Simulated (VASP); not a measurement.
A run of VASP 6.6.1:

The input INCAR:

```
SYSTEM = MgS
ALGO = Normal ; EDIFF = 1E-6
ENCUT = 600 ; GGA = PS
GGA_COMPAT = .FALSE. ; ISIF = 2
ISMEAR = 0 ; LASPH = .TRUE.
LCHARG = .FALSE. ; LREAL = .FALSE.
LWAVE = .FALSE. ; NBANDS = 11
NELM = 120 ; PREC = Accurate
SIGMA = 0.01
```

The input KPOINTS:

```
k-points
0
G
  6 6 6
  0 0 0
```

The input POSCAR:

```
MgS
1.0
    0.0000000000      2.7974445220      2.7974445220
    2.7974445220      0.0000000000      2.7974445220
    2.7974445220      2.7974445220      0.0000000000
Mg S
1 1
Direct
    0.0000000000      0.0000000000      0.0000000000
    0.2500000000      0.2500000000      0.2500000000
```

Potentials or basis: VASP PAW PBE potentials, release 64 (Mg, S).

Launch:

```sh
$ cat potpaw_PBE.64/Mg/POTCAR potpaw_PBE.64/S/POTCAR > POTCAR
$ mpirun -np 1 vasp_std > vasp.out
```

Hardware: 1 thread of Intel(R) Xeon(R) Processor (Emerald Rapids) (shared host).

**Question.** Estimate the wall time of this run.

**Answer.** Run time: 7.3 s on 1 thread of Intel(R) Xeon(R) Processor (Emerald Rapids) (shared host), peak memory 0.17 GiB. Counts: scf iterations 12, k points 16.
